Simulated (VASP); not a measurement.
# BN in VASP: single point with PBE

Aim: the single point of BN with PBE.

Everything below comes from runs of VASP 6.6.1. Logs are shortened: lines on timing, memory, paths and dates and some standing lists are left out, and cuts for length are marked.

**1. The cell of the first run**

The cell holds a wire or tube with vacuum around it, 2 atoms: a = 9.600 Å, b = 9.300 Å, c = 2.543 Å, α = 90.00°, β = 90.00°, γ = 90.00°.

**2. Single point, PBE, collinear spin, ferromagnetic start**

INCAR reads:

```
  ALGO = Normal
  EDIFF = 1E-6
  ENCUT = 520
  GGA = PE
  ISIF = 2
  ISMEAR = 0
  ISPIN = 2
  LASPH = True
  LCHARG = True
  LELF = True
  LORBIT = 11
  LREAL = False
  LVHAR = True
  LWAVE = False
  MAGMOM = 0.5 0.5
  NBANDS = 15
  NELM = 150
  PREC = Accurate
  SIGMA = 0.05
```

KPOINTS reads:

```
k-points
0
Gamma
  1 1 25
```

POSCAR reads:

```
BN
1.0
    9.6000000000      0.0000000000      0.0000000000
    0.0000000000      9.3000000000      0.0000000000
    0.0000000000      0.0000000000      2.5426545621
B N
1 1
Direct
    0.4668925187      0.5000000000      0.0000000000
    0.5331074813      0.5000000000      0.5000000000
```

Potentials or basis: VASP PAW PBE potentials, release 64 (B, N).

Run with:

```bash
cat potpaw_PBE.64/B/POTCAR potpaw_PBE.64/N/POTCAR > POTCAR
mpirun -np 1 vasp_std > vasp.out
```

OUTCAR:

```text
EDIFF = 1E-6
   ENCUT = 520
   GGA = PE
   ISIF = 2
   ISMEAR = 0
   ISPIN = 2
   LASPH = True
   LORBIT = 11
   LREAL = False
   NELM = 150
   PREC = Accurate

 ion  position               nearest neighbor table
   1  0.467  0.500  0.000-   2 1.42   2 1.42
   2  0.533  0.500  0.500-   1 1.42   1 1.42

  LATTYP: Found a simple orthorhombic cell.
 ALAT       =     2.5426545621
 B/A-ratio  =     3.6575947589
 C/A-ratio  =     3.7755816866

  Lattice vectors:

 A1 = (   0.0000000000,   0.0000000000,  -2.5426545621)
 A2 = (   0.0000000000,   9.3000000000,   0.0000000000)
 A3 = (   9.6000000000,   0.0000000000,   0.0000000000)

Analysis of symmetry for initial positions (statically):
=====================================================================
 Subroutine PRICEL returns:
 Original cell was already a primitive cell.

 Routine SETGRP: Setting up the symmetry group for a
 simple orthorhombic supercell.

 Subroutine GETGRP returns: Found  4 space group operations
 (whereof  4 operations were pure point group operations)
 out of a pool of  8 trial point group operations.

The static configuration has the point symmetry C_2v.

Analysis of symmetry for dynamics (positions and initial velocities):
=====================================================================
 Subroutine PRICEL returns:
 Original cell was already a primitive cell.

 Routine SETGRP: Setting up the symmetry group for a
 simple orthorhombic supercell.

 Subroutine GETGRP returns: Found  4 space group operations
 (whereof  4 operations were pure point group operations)
 out of a pool of  8 trial point group operations.

The dynamic configuration has the point symmetry C_2v.

Analysis of structural, dynamic, and magnetic symmetry:
=====================================================================
 Subroutine PRICEL returns:
 Original cell was already a primitive cell.

 Routine SETGRP: Setting up the symmetry group for a
 simple orthorhombic supercell.

 Subroutine GETGRP returns: Found  4 space group operations
 (whereof  4 operations were pure point group operations)
 out of a pool of  8 trial point group operations.

The overall configuration has the point symmetry C_2v.

 Subroutine INISYM returns: Found  4 space group operations
 (whereof  4 operations are pure point group operations),
 and found     1 'primitive' translations

----------------------------------------------------------------------------------------

                                     Primitive cell

  volume of cell :     227.0082

  direct lattice vectors                    reciprocal lattice vectors
     9.600000000  0.000000000  0.000000000     0.104166667  0.000000000  0.000000000
     0.000000000  9.300000000  0.000000000     0.000000000  0.107526882  0.000000000
     0.000000000  0.000000000  2.542654562     0.000000000  0.000000000  0.393289759

  length of vectors
     9.600000000  9.300000000  2.542654562     0.104166667  0.107526882  0.393289759

  position of ions in fractional coordinates (direct lattice)
     0.466892519  0.500000000  0.000000000
     0.533107481  0.500000000  0.500000000

  ion indices of the primitive-cell ions
   primitive index   ion index
                 1           1
                 2           2

----------------------------------------------------------------------------------------

 KPOINTS: k-points

Automatic generation of k-mesh.
 Grid dimensions read from file:
 generate k-points for:    1    1   25

 Generating k-lattice:

  Cartesian coordinates                     Fractional coordinates (reciprocal lattice)
     0.104166667  0.000000000  0.000000000     1.000000000  0.000000000  0.000000000
     0.000000000  0.107526882  0.000000000     0.000000000  1.000000000  0.000000000
     0.000000000  0.000000000  0.015731590     0.000000000  0.000000000  0.040000000

  Length of vectors
     0.104166667  0.107526882  0.015731590

  Shift w.r.t. Gamma in fractional coordinates (k-lattice)
[... 31 lines left out ...]
   PREC   = accura    normal or accurate (medium, high low for compatibility)
   ISTART =      0    job   : 0-new  1-cont  2-samecut
   ICHARG =      2    charge: 1-file 2-atom 10-const
   ISPIN  =      2    spin polarized calculation?
   LNONCOLLINEAR =      F non collinear calculations
   LSORBIT =      F    spin-orbit coupling
   LASPH  =      T    aspherical Exc in radial PAW
   ENCUT  =  520.0 eV  38.22 Ry    6.18 a.u.  17.85 17.29  4.73*2*pi/ulx,y,z
   NELM   =    150;   NELMIN=  2; NELMDL= -5     # of ELM steps
   EDIFF  = 0.1E-05   stopping-criterion for ELM
   LREAL  =      F    real-space projection
   EDIFFG = 0.1E-04   stopping-criterion for IOM
   NSW    =      0    number of steps for IOM
   IBRION =     -1    ionic relax: 0-MD 1-quasi-New 2-CG
   NFREE  =      0    steps in history (QN), initial steepest desc. (CG)
   ISIF   =      2    stress and relaxation
   ISYM   =      2    0-nonsym 1-usesym 2-fastsym
   POTIM  = 0.5000    time-step for ionic-motion
   TEBEG  =    0.0;   TEEND  =   0.0 temperature during run
   PSTRESS=    0.0 pullay stress
   NELECT =       8.0000    total number of electrons
   NUPDOWN=      -1.0000    fix difference up-down
   EMIN   =  10.00;   EMAX   =-10.00  energy-range for DOS
   EFERMI =   0.00;   METHOD = LEGACY
   ISMEAR =     0;   SIGMA  =   0.05  broadening in eV -4-tet -1-fermi 0-gaus
   EFERMI_NEDOS =   21; number of points for ismear=-14 and -15
   IALGO  =     38    algorithm
   IMIX   =      4    mixing-type and parameters
     AMIX     =   0.40;   BMIX     =  1.00
     AMIX_MAG =   1.60;   BMIX_MAG =  1.00
  volume/ion in A,a.u.               =     113.50       765.96
  Fermi-wavevector in a.u.,A,eV,Ry     =   0.536732  1.014277  3.919586  0.288081
  Thomas-Fermi vector in A             =   1.562186
   LORBIT       =     11    0 simple, 1 ext, 2 COOP (PROOUT), +10 PAW based schemes
   GGA     = PE    functional components
   LHFCALC =     F    Hartree Fock is set to
   AEXX    =    0.0000 exact exchange contribution
   IVDW    =     0    specifies the selected vdW correction
   LEPSILON=     F    determine dielectric tensor
   LRPA    =     F    only Hartree local field effects (RPA)
 spin polarized calculation
 Gauss-broadening in eV      SIGMA  =   0.05
  energy-cutoff  :      520.00
  volume of cell :      227.01
 maximum number of plane-waves:      6141
 NGX is ok and might be reduce to    70

 number of electron       8.0000000 magnetization       0.0000000

 number of electron       8.0000000 magnetization      -0.0000029

 Free energy of the ion-electron system (eV)
  ---------------------------------------------------
  ext. energy  EPLUGINS =         0.00000000
  ---------------------------------------------------
  free energy    TOTEN  =       -14.56210591 eV

  energy without entropy =      -14.56210591  energy(sigma->0) =      -14.56210591

 E-fermi :  -4.9277     XC(G=0):  -1.7825

 val. band max:       -5.2035354530   @ k =   0.0000   0.0000   0.4800
 cond. band min:      -3.5305849031   @ k =   0.0000   0.0000   0.4800
 fundamental gap:      1.6729505499
 Fermi energy:        -4.9277204322

 spin component 1

 k-point     1 :       0.0000    0.0000    0.0000
  band No.  band energies     occupation
      1     -20.6899      1.00000
      2      -8.9860      1.00000
      3      -8.9850      1.00000
      4      -8.4315      1.00000
      5      -2.6457      0.00000
      6       0.5562      0.00000
      7       0.6847      0.00000
      8       1.3067      0.00000
      9       1.6777      0.00000
     10       2.1561      0.00000
     11       2.8235      0.00000
     12       3.2520      0.00000
     13       3.4932      0.00000
     14       4.1844      0.00000
[... 202 lines left out ...]
      1     -19.3142      1.00000
      2     -13.1690      1.00000
      3      -6.6462      1.00000
      4      -5.2035      1.00000
      5      -3.5306      0.00000
      6      -1.5889      0.00000
      7       4.2535      0.00000
      8       5.6488      0.00000
      9       6.5118      0.00000
     10       6.5215      0.00000
     11       6.8347      0.00000
     12       6.9296      0.00000
     13       7.5636      0.00000
     14       7.5757      0.00000
     15       7.8874      0.00000
 Fermi energy:        -4.9277204322

 spin component 2

 k-point     1 :       0.0000    0.0000    0.0000
  band No.  band energies     occupation
      1     -20.6899      1.00000
      2      -8.9860      1.00000
      3      -8.9850      1.00000
      4      -8.4315      1.00000
      5      -2.6457      0.00000
      6       0.5468      0.00000
      7       0.6834      0.00000
      8       1.3069      0.00000
      9       1.6724      0.00000
     10       2.1510      0.00000
     11       2.7978      0.00000
     12       3.2426      0.00000
     13       3.4864      0.00000
     14       4.1781      0.00000
[... 203 lines left out ...]
      2     -13.1690      1.00000
      3      -6.6462      1.00000
      4      -5.2035      1.00000
      5      -3.5306      0.00000
      6      -1.5889      0.00000
      7       4.2530      0.00000
      8       5.6446      0.00000
      9       6.5091      0.00000
     10       6.5209      0.00000
     11       6.8240      0.00000
     12       6.9252      0.00000
     13       7.5597      0.00000
     14       7.5706      0.00000
     15       7.8809      0.00000

------------------------ aborting loop because EDIFF is reached ----------------------------------------

  FORCE on cell =-STRESS in cart. coord.  units (eV):
  Direction    XX          YY          ZZ          XY          YZ          ZX
  --------------------------------------------------------------------------------------
  -------------------------------------------------------------------------------------
  Total       -3.7153397     -0.0110880     -3.1130037      0.0000000      0.0000000      0.0000000
  in kB      -26.2221056     -0.0782570    -21.9709416      0.0000000      0.0000000      0.0000000
  external PRESSURE =     -16.0904347 kB  Pullay stress =       0.0000000 kB

 VOLUME and BASIS-vectors are now :
 -----------------------------------------------------------------------------
  energy-cutoff  :      520.00
  volume of cell :      227.01
      direct lattice vectors                 reciprocal lattice vectors
     9.600000000  0.000000000  0.000000000     0.104166667  0.000000000  0.000000000
     0.000000000  9.300000000  0.000000000     0.000000000  0.107526882  0.000000000
     0.000000000  0.000000000  2.542654562     0.000000000  0.000000000  0.393289759

 POSITION                                       TOTAL-FORCE (eV/Angst)
 -----------------------------------------------------------------------------------
      4.48217      4.65000      0.00000         5.782072      0.000000      0.000000
      5.11783      4.65000      1.27133        -5.782072      0.000000      0.000000
 -----------------------------------------------------------------------------------
    total drift:                               -0.000117      0.000000      0.000000

  FREE ENERGIE OF THE ION-ELECTRON SYSTEM (eV)
  ---------------------------------------------------
  free  energy   TOTEN  =       -14.5621059055 eV

  energy  without entropy=      -14.5621059055  energy(sigma->0) =      -14.56210591

 total charge

# of ion       s       p       d       tot
------------------------------------------
    1        0.751   1.170   0.000   1.920
    2        1.276   2.511   0.000   3.787
--------------------------------------------------
tot          2.027   3.680   0.000   5.707

 magnetization (x)

# of ion       s       p       d       tot
------------------------------------------
    1       -0.000  -0.000   0.000  -0.000
    2        0.000   0.000   0.000   0.000
--------------------------------------------------
tot         -0.000   0.000   0.000   0.000
```

Wall time 94 s (1 thread of Intel Xeon Platinum 8259CL at 2.50GHz (Skylake/Cascade Lake), shared host); peak memory 0.4 GiB.

Results:

```
Free energy                                           : -14.5621 eV
Largest force                                         : 5.782 eV/Å
Band gap on the k mesh                                : 1.67 eV
Net moment                                            : 0.00 μB per cell
Valence electrons inside the program's atomic spheres : B 1.92; N 3.79
```

Forces in eV/Å, atoms in the order of the input:
```
B    5.782  0.000  0.000
N   -5.782  0.000  0.000
```

Levels at points of the mesh, in eV from the valence-band top:
Spin up:
```csv
k point,band 1,band 2,band 3,band 4,band 5,band 6,band 7,band 8
"(0.00, 0.00, 0.00)",-15.49,-3.78,-3.78,-3.23,2.56,5.76,5.89,6.51
```
Spin down:
```csv
k point,band 1,band 2,band 3,band 4,band 5,band 6,band 7,band 8
"(0.00, 0.00, 0.00)",-15.49,-3.78,-3.78,-3.23,2.56,5.75,5.89,6.51
```
